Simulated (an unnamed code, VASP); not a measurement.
**CdS in VASP and in the unnamed code**

INCAR

```
SYSTEM = CdS
ALGO     = Normal         ! electronic algorithm
EDIFF    = 1E-6           ! SCF threshold, eV
EDIFFG   = -0.005         ! ionic threshold
ENCUT    = 600            ! plane-wave cutoff, eV
GGA      = PE             ! functional
IBRION   = 2              ! ionic algorithm
ISIF     = 3              ! what is computed and relaxed
ISMEAR   = -1             ! smearing method
LASPH    = .TRUE.         ! aspherical terms in the spheres
LCHARG   = .FALSE.        ! write CHGCAR
LREAL    = .FALSE.        ! projectors in reciprocal space
LWAVE    = .FALSE.        ! write WAVECAR
NELM     = 100            ! most SCF steps
NSW      = 60             ! ionic steps
PREC     = Accurate       ! precision mode
SIGMA    = 0.1            ! smearing width, eV
```

File KPOINTS:

```
k-points
0
G
  13 13 13
  0 0 0
```

The input POSCAR:

```
CdS
1.0
    0.0000000000      2.5228479314      2.5228479314
    2.5228479314      0.0000000000      2.5228479314
    2.5228479314      2.5228479314      0.0000000000
Cd S
1 1
Direct
    0.0000000000      0.0000000000      0.0000000000
    0.5000000000      0.5000000000      0.5000000000
```

Input for the unnamed code:

```yaml
crystal:
  lattice:
    - [0.0, 2.5228479314, 2.5228479314]
    - [2.5228479314, 0.0, 2.5228479314]
    - [2.5228479314, 2.5228479314, 0.0]
  atoms:
    - { symbol: Cd, position: [0.0, 0.0, 0.0] }
    - { symbol: S, position: [0.5, 0.5, 0.5] }
kpoints:
  mp_grid: { grid: [13, 13, 13] }
scf:
  occupations: { method: fermi_dirac, width: 0.1 }
hamiltonian:
  xc: pbe
  pseudopotentials: { kind: paw }
output:
  forces: true
  stress: true
relax:
  f_tol: 0.005
  max_steps: 40
  cell: {}
```

Alike in both runs: task relaxation of cell and atoms; functional PBE; k mesh 13 × 13 × 13; occupations fermi-dirac, width 0.1 eV; no spin polarisation.

```csv
,VASP,unnamed code
version,VASP 6.6.1,unnamed code
potentials or method,"VASP PAW PBE potentials, release 64 (Cd, S)","PAW with the unnamed code's default frozen-core files, scalar-relativistic"
plane-wave cutoff (eV),600,420
valence electrons in the cell,18,26
```

|  | VASP | unnamed code | unnamed code less VASP |
| --- | --- | --- | --- |
| relaxed volume (Å³/atom) | 20.84 | 20.74 | -0.105 |
| relaxed length of the cell vector where the two differ most in proportion (Å) | 3.892 | 3.885 | -0.0066 |

VASP's potentials hold 18 valence electrons a cell and the unnamed code's 26, so a difference there can come from the potentials and not from the codes.

Noted on VASP's run: the volume moved by over 15 %.

How long it took:

- unnamed code: 17 s of wall time on 1 thread of an Arm Neoverse V1, started by `dft run input.yaml --threads 1 --pin off --max-ram 2048MiB --backend cpu --events-out ev --progress --plain --runs-dir out`.

Each time is that of a single run on a host shared with other jobs, which can slow it. The unnamed code's time covers its whole relaxation, of 8 steps. The unnamed code was a development build. These times show the scale of the cost.
